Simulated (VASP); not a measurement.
# Co2PtO4 in VASP: relaxation of the atoms with PBEsol

Aim: the relaxation of the atoms of Co2PtO4 with PBEsol.

Everything below comes from runs of VASP 6.6.1. Logs are shortened: lines on timing, memory, paths and dates and some standing lists are left out, and cuts for length are marked.

## Step 1: The cell of the first run

The cell holds a slab with vacuum, 7 atoms: a = 2.810 Å, b = 2.810 Å, c = 22.825 Å, α = 90.00°, β = 90.00°, γ = 120.00°.

## Step 2: Relaxation of the atoms, PBEsol

The input, INCAR:

```
SYSTEM = Co2PtO4
PREC = Accurate
ENCUT = 520
EDIFF = 1E-6
ISMEAR = 0
SIGMA = 0.1
LREAL = .FALSE.
LASPH = .TRUE.
NELM = 80
ALGO = Fast
ISIF = 2
LWAVE = .FALSE.
LCHARG = .FALSE.
LDIPOL = .TRUE.
IDIPOL = 3
DIPOL = 0.5 0.5 0.500
GGA = PS
IBRION = 2
NSW = 80
EDIFFG = -0.02
```

The input, KPOINTS:

```
regular mesh
0
G
  12 12 1
  0 0 0
```

The input, POSCAR:

```
Co2PtO4
1.0
    2.8101831225      0.0000000000      0.0000000000
   -1.4050915613      2.4336899734      0.0000000000
    0.0000000000      0.0000000000     22.8253249521
O Co Pt
4 2 1
Direct
    0.0000000000      0.0000000000      0.3285823977
    0.6666666667      0.3333333333      0.4129821504
    0.6666666667      0.3333333333      0.5870178496
    0.3333333333      0.6666666667      0.6714176023
    0.3333333333      0.6666666667      0.3707822740
    0.0000000000      0.0000000000      0.6292177260
    0.6666666667      0.3333333333      0.5000000000
```

Potentials or basis: VASP PAW PBE potentials, release 64 (O, Co, Pt).

Command:

```console
> cat potpaw_PBE.64/O/POTCAR potpaw_PBE.64/Co/POTCAR potpaw_PBE.64/Pt/POTCAR > POTCAR
> mpirun -np 1 vasp_std > vasp.out
```

OUTCAR:

```text
SYSTEM = Co2PtO4
   PREC = Accurate
   ENCUT = 520
   EDIFF = 1E-6
   ISMEAR = 0
   LREAL = .FALSE.
   LASPH = .TRUE.
   NELM = 80
   ISIF = 2
   GGA = PS
   IBRION = 2
   NSW = 80
   EDIFFG = -0.02

 ion  position               nearest neighbor table
   1  0.000  0.000  0.329-   5 1.89   5 1.89   5 1.89
   2  0.667  0.333  0.413-   5 1.89   5 1.89   5 1.89   7 1.99
   3  0.667  0.333  0.587-   6 1.89   6 1.89   6 1.89   7 1.99
   4  0.333  0.667  0.671-   6 1.89   6 1.89   6 1.89
   5  0.333  0.667  0.371-   1 1.89   1 1.89   1 1.89   2 1.89   2 1.89   2 1.89
   6  0.000  0.000  0.629-   4 1.89   4 1.89   4 1.89   3 1.89   3 1.89   3 1.89
   7  0.667  0.333  0.500-   2 1.99   3 1.99

  LATTYP: Found a hexagonal cell.
 ALAT       =     2.8101831225
 C/A-ratio  =     8.1223621227

  Lattice vectors:

 A1 = (   2.8101831225,   0.0000000000,   0.0000000000)
 A2 = (  -1.4050915613,   2.4336899734,   0.0000000000)
 A3 = (   0.0000000000,   0.0000000000,  22.8253249521)

Analysis of symmetry for initial positions (statically):
=====================================================================
 Subroutine PRICEL returns:
 Original cell was already a primitive cell.

 Routine SETGRP: Setting up the symmetry group for a
 hexagonal supercell.

 Subroutine GETGRP returns: Found 12 space group operations
 (whereof  6 operations were pure point group operations)
 out of a pool of 24 trial point group operations.

The static configuration has the point symmetry C_3v.
 The point group associated with its full space group is D_3d.

Analysis of symmetry for dynamics (positions and initial velocities):
=====================================================================
 Subroutine PRICEL returns:
 Original cell was already a primitive cell.

 Routine SETGRP: Setting up the symmetry group for a
 hexagonal supercell.

 Subroutine GETGRP returns: Found 12 space group operations
 (whereof  6 operations were pure point group operations)
 out of a pool of 24 trial point group operations.

The dynamic configuration has the point symmetry C_3v.
 The point group associated with its full space group is D_3d.

 Subroutine INISYM returns: Found 12 space group operations
[... 143 lines left out ...]

 number of electron      51.9999997 magnetization

 Free energy of the ion-electron system (eV)
  ---------------------------------------------------
  ext. energy  EPLUGINS =         0.00000000
  ---------------------------------------------------
  free energy    TOTEN  =       -49.59851476 eV

  energy without entropy =      -49.55677211  energy(sigma->0) =      -49.57764344

------------------------ aborting loop because EDIFF is reached ----------------------------------------

  FORCE on cell =-STRESS in cart. coord.  units (eV):
  Direction    XX          YY          ZZ          XY          YZ          ZX
  --------------------------------------------------------------------------------------
  -------------------------------------------------------------------------------------
  Total       -2.2682153     -2.2682153     -1.2325767      0.0000000      0.0000000      0.0000000
  in kB      -23.2797344    -23.2797344    -12.6505002      0.0000000      0.0000000      0.0000000
  external PRESSURE =     -19.7366563 kB  Pullay stress =       0.0000000 kB
[... 104 lines left out ...]
  FREE ENERGIE OF THE ION-ELECTRON SYSTEM (eV)
  ---------------------------------------------------
  free  energy   TOTEN  =       -49.7169364089 eV

  energy  without entropy=      -49.6791871433  energy(sigma->0) =      -49.69806178

[... ionic steps 4 to 7 ...]

--------------------------------------- Ionic step        8  -------------------------------------------

 number of electron      52.0000007 magnetization

 dipolmoment           0.000000      0.000000      0.000000 electrons x Angstroem

------------------------ aborting loop because EDIFF is reached ----------------------------------------

  FORCE on cell =-STRESS in cart. coord.  units (eV):
  Direction    XX          YY          ZZ          XY          YZ          ZX
  --------------------------------------------------------------------------------------
  -------------------------------------------------------------------------------------
  Total       -1.3143812     -1.3143812     -0.3027023      0.0000000      0.0000000      0.0000000
  in kB      -13.4900974    -13.4900974     -3.1067731      0.0000000      0.0000000      0.0000000
  external PRESSURE =     -10.0289893 kB  Pullay stress =       0.0000000 kB
[... 69 lines left out ...]
--------------------------------------- Ionic step       10  -------------------------------------------

 number of electron      52.0000008 magnetization

 dipolmoment           0.000000      0.000000     -0.000000 electrons x Angstroem

 Free energy of the ion-electron system (eV)
  ---------------------------------------------------
  ext. energy  EPLUGINS =         0.00000000
  ---------------------------------------------------
  free energy    TOTEN  =       -49.72002527 eV

  energy without entropy =      -49.68301058  energy(sigma->0) =      -49.70151792

 E-fermi :  -1.0944     XC(G=0):  -5.8891

 val. band max:       -1.1025889024   @ k =   0.0833   0.0000   0.0000
 cond. band min:      -1.0909664184   @ k =   0.5000   0.0000   0.0000
 fundamental gap:      0.0116224840
 Fermi energy:        -1.0944195129

 k-point     1 :       0.0000    0.0000    0.0000
  band No.  band energies     occupation
      1     -21.8383      2.00000
      2     -21.6287      2.00000
      3     -19.5019      2.00000
      4     -19.3546      2.00000
      5      -9.4629      2.00000
      6      -8.2684      2.00000
[... 635 lines left out ...]
     30       0.7154      0.00000
     31       1.0002      0.00000

------------------------ aborting loop because EDIFF is reached ----------------------------------------

 vacuum level on the upper side and lower side of the slab       (xc-potential included)        -0.009        -0.009

  FORCE on cell =-STRESS in cart. coord.  units (eV):
  Direction    XX          YY          ZZ          XY          YZ          ZX
  --------------------------------------------------------------------------------------
  -------------------------------------------------------------------------------------
  Total       -1.2500691     -1.2500691     -0.1634901      0.0000000     -0.0000000      0.0000000
  in kB      -12.8300328    -12.8300328     -1.6779741      0.0000000     -0.0000000      0.0000000
  external PRESSURE =      -9.1126799 kB  Pullay stress =       0.0000000 kB
[... 22 lines left out ...]
  FREE ENERGIE OF THE ION-ELECTRON SYSTEM (eV)
  ---------------------------------------------------
  free  energy   TOTEN  =       -49.7200252664 eV

  energy  without entropy=      -49.6830105790  energy(sigma->0) =      -49.70151792

 reached required accuracy - stopping structural energy minimisation

 vacuum level on the upper side and lower side of the slab         6.213         6.213
```

OSZICAR:

```text
N       E                     dE             d eps       ncg     rms          rms(c)
DAV:   1     0.558319739857E+03    0.55832E+03   -0.24584E+04  1178   0.162E+03
DAV:   2     0.398440917089E+02   -0.51848E+03   -0.48484E+03  1384   0.402E+02
DAV:   3    -0.567774024510E+02   -0.96621E+02   -0.94177E+02  1650   0.193E+02
DAV:   4    -0.616034483998E+02   -0.48260E+01   -0.47207E+01  1358   0.454E+01
[... 114 lines left out ...]
RMM:   3    -0.497200263963E+02   -0.18830E-04   -0.16596E-04  1194   0.108E-01    0.221E-02
RMM:   4    -0.497200289669E+02   -0.25706E-05   -0.47662E-05  1384   0.506E-02    0.250E-02
RMM:   5    -0.497200281721E+02    0.79480E-06   -0.10433E-05  1065   0.264E-02    0.184E-02
RMM:   6    -0.497200257307E+02    0.24414E-05   -0.77364E-06   955   0.247E-02    0.108E-02
RMM:   7    -0.497200252664E+02    0.46431E-06   -0.23096E-06   700   0.137E-02
  10 F= -.49720025E+02 E0= -.49701518E+02  d E =-.777330E-04
```

It took 18 min on 1 thread of Oxide Virtual Turin-like, shared host; peak memory 0.35 GiB.

What came out:

```yaml
Free_energy: -49.7200 eV
Energy_gained_by_relaxing: 17.4 meV/atom
Ionic_steps: 10
Largest_force_after_relaxing: 0.008 eV/Å
Band_gap_on_the_k_mesh: zero (bands 26 and 27 overlap by 0.24 eV)
```

Forces on the atoms (eV/Å):
```
O    0.000  0.000  0.008
O    0.000  0.000  0.001
O    0.000  0.000 -0.001
O    0.000  0.000 -0.008
Co   0.000  0.000  0.002
Co   0.000  0.000 -0.002
Pt   0.000  0.000  0.000
```

Step by step:
```tsv
step	energy change (eV)	largest force (eV/Å)	pressure (GPa)
1	0.0000	1.6247	-1.97
2	-0.0355	1.5360	-0.22
3	-0.1184	0.2489	-1.16
4	-0.1213	0.0358	-0.98
5	-0.1214	0.0223	-1.02
6	-0.1214	0.0234	-0.97
7	-0.1214	0.0209	-1.02
8	-0.1214	0.0274	-1.00
9	-0.1215	0.0227	-1.08
10	-0.1215	0.0079	-0.91
```

Final structure:
```yaml
crystal:
  lattice:
    - [2.81018, 0.00000, 0.00000]
    - [-1.40509, 2.43369, 0.00000]
    - [0.00000, 0.00000, 22.82532]
  atoms:
    - { symbol: O, position: [0.00000, 0.00000, 0.33042] }
    - { symbol: O, position: [0.66667, 0.33333, 0.41281] }
    - { symbol: O, position: [0.66667, 0.33333, 0.58719] }
    - { symbol: O, position: [0.33333, 0.66667, 0.66958] }
    - { symbol: Co, position: [0.33333, 0.66667, 0.36905] }
    - { symbol: Co, position: [0.00000, 0.00000, 0.63095] }
    - { symbol: Pt, position: [0.66667, 0.33333, 0.50000] }
```

Caveat: the PAW data sets were made with another functional, which shifts forces and pressure a little; spin-orbit coupling is left out, which moves the levels of the heavy elements; the run has no spin polarisation; semilocal functionals often make such compounds metallic where correlation or magnetic order opens a gap, which also shifts bond lengths. Spin polarisation is off, so any magnetic state and its effect on volume and gap are missing.
